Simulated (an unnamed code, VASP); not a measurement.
# Zn7PdO8: VASP beside the unnamed code

File INCAR:

```
SYSTEM = Zn7PdO8
PREC = Accurate
ENCUT = 520
EDIFF = 1E-7
ISMEAR = 0
SIGMA = 0.05
LREAL = Auto
LASPH = .True.
NELM = 150
ALGO = Normal
ISIF = 2
LWAVE = .False.
LCHARG = .False.
ISPIN = 2
MAGMOM = 1.1 0.02 0.01 0.01 0.01 0.01 0.01 0 0.19 0 0 0 0.2 0.2 0.17 0
LORBIT = 11
LMAXMIX = 4
LDAU = .True.
LDAUTYPE = 2
LDAUL = 2 -1 -1
LDAUU = 2 0 0
LDAUJ = 0 0 0
LDAUPRINT = 1
GGA = PS
NBANDS = 89
LUSENCCL = .False.
```

The input KPOINTS:

```
regular mesh
0
Gamma
  3 3 3
  0 0 0
```

POSCAR

```
Zn7PdO8
1.0
    6.4988000000      0.0000000000      0.0000000000
   -3.2494000000      5.6281259000      0.0000000000
    0.0000000000      0.0000000000      5.2038000000
Pd Zn O
1 7 8
Direct
    0.1666666667      0.3333333333      0.0055080751
    0.1625697746      0.8312848873      0.0021773686
    0.6687151127      0.3374302254      0.0021773686
    0.6687151127      0.8312848873      0.0021773686
    0.3364086065      0.1635913935      0.4987452301
    0.3364086065      0.6728172130      0.4987452301
    0.8271827870      0.1635913935      0.4987452301
    0.8333333333      0.6666666667      0.5005415688
    0.1666666667      0.3333333333      0.4101812877
    0.1645051593      0.8322525797      0.3793578361
    0.6677474203      0.3354948407      0.3793578361
    0.6677474203      0.8322525797      0.3793578361
    0.3467667830      0.1532332170      0.8734159128
    0.3467667830      0.6935335660      0.8734159128
    0.8064664340      0.1532332170      0.8734159128
    0.8333333333      0.6666666667      0.8794800252
```

Input for the unnamed code:

```yaml
crystal:
  lattice:
    - [6.4988, 0.0, 0.0]
    - [-3.2494, 5.6281259, 0.0]
    - [0.0, 0.0, 5.2038]
  atoms:
    - { symbol: Pd, position: [0.1666666667, 0.3333333333, 0.0055080751], spin: 2.0 }
    - { symbol: Zn, position: [0.1625697746, 0.8312848873, 0.0021773686] }
    - { symbol: Zn, position: [0.6687151127, 0.3374302254, 0.0021773686] }
    - { symbol: Zn, position: [0.6687151127, 0.8312848873, 0.0021773686] }
    - { symbol: Zn, position: [0.3364086065, 0.1635913935, 0.4987452301] }
    - { symbol: Zn, position: [0.3364086065, 0.672817213, 0.4987452301] }
    - { symbol: Zn, position: [0.827182787, 0.1635913935, 0.4987452301] }
    - { symbol: Zn, position: [0.8333333333, 0.6666666667, 0.5005415688] }
    - { symbol: O, position: [0.1666666667, 0.3333333333, 0.4101812877] }
    - { symbol: O, position: [0.1645051593, 0.8322525797, 0.3793578361] }
    - { symbol: O, position: [0.6677474203, 0.3354948407, 0.3793578361] }
    - { symbol: O, position: [0.6677474203, 0.8322525797, 0.3793578361] }
    - { symbol: O, position: [0.346766783, 0.153233217, 0.8734159128] }
    - { symbol: O, position: [0.346766783, 0.693533566, 0.8734159128] }
    - { symbol: O, position: [0.806466434, 0.153233217, 0.8734159128] }
    - { symbol: O, position: [0.8333333333, 0.6666666667, 0.8794800252] }
basis:
  ecutwfc: 420
  ecutrho_ratio: 4
kpoints:
  mp_grid: { grid: [3, 3, 3] }
hamiltonian:
  xc: pbesol
  hubbard:
    sites:
      - { site: 0, l: d, u_eff: 2.0, starting_ns: [{ spin: up, occupation_matrix: s0up }, { spin: down, occupation_matrix: s0down }] }
    occupation_matrices:
      s0up:
        matrix:
          - [0.97, 0.0, 0.0, 0.0, 0.0]
          - [0.0, 0.97, 0.0, 0.0, 0.0]
          - [0.0, 0.0, 0.97, 0.0, 0.0]
          - [0.0, 0.0, 0.0, 0.97, 0.0]
          - [0.0, 0.0, 0.0, 0.0, 0.97]
      s0down:
        matrix:
          - [0.2668, 0.37701, 0.04555, -0.01887, 0.17025]
          - [0.37701, 0.68061, 0.20791, -0.0697, 0.03098]
          - [0.04555, 0.20791, 0.34858, 0.2137, -0.33648]
          - [-0.01887, -0.0697, 0.2137, 0.8965, 0.11638]
          - [0.17025, 0.03098, -0.33648, 0.11638, 0.75752]
    ns_hold: { iters: 12 }
scf:
  occupations: { method: gaussian, width: 0.05 }
  lower_state_search: "off"
  max_iter: 150
output:
  forces: true
  stress: true
  eigenvalues: true
  populations: true
  hubbard: { sites: [{ site: 0, l: d }] }
magnetization:
  spin_polarized: true
```

Alike in both runs: task single point; functional PBEsol; k mesh 3 × 3 × 3; occupations gaussian, width 0.05 eV; collinear spin; Hubbard terms Pd d U = 2.0 eV.

|  | VASP | unnamed code |
| --- | --- | --- |
| version | VASP 6.6.1 | unnamed code |
| potentials or method | VASP PAW PBE potentials, release 64 (Pd, Zn, O) | scalar-relativistic, plane waves, PAW |
| plane-wave cutoff (eV) | 520 | 420 |
| valence electrons in the cell | 142 | 150 |

|  | VASP | unnamed code | unnamed code less VASP |
| --- | --- | --- | --- |
| gap on the k mesh at the Fermi level (eV) | none | none | - |
| pressure (GPa) | 3.3 | 2.8 | -0.56 |
| traceless stress, the component that is largest in VASP (GPa) | 0.23 | 0.16 | -0.068 |
| rms of the force components (eV/Å) | 0.072 | 0.061 | -0.0107 |
| net moment per atom (μB) | 0.13 | 0.13 | 0.000 |
| size of the moment on the site where the two differ most (μB) | 1.23 | 1.00 | -0.224 |

VASP's potentials were made for PBE, not for PBEsol. Site moments also hang on the region over which each program counts them. The programs project onto different local orbitals, so the same U acts differently, and such runs can settle in different states. Atom by atom the forces differ by 0.084 eV/Å (rms over components). A gap of «none» marks a metal or a gap that the smearing closes. VASP's potentials hold 142 valence electrons a cell and the unnamed code's 150, so a difference there can come from the potentials and not from the codes. The unnamed code's warnings: filled band counts differ across k points, specified occupation not kept, symmetry narrowed by occupation matrices.

The k mesh is coarse, so the values compare programs but aren't converged.

How long it took:

- unnamed code: 91 s of wall time on 4 threads of an Arm Neoverse N1, started by `dft run input.yaml --threads 4 --pin off --max-ram 8192MiB --backend cpu --events-out ev --progress --plain --runs-dir out`.

Each run was timed once on a host shared with other jobs, which can slow it. A time includes anything else that the run computed. The unnamed code was a development build. These times show the scale of the cost.
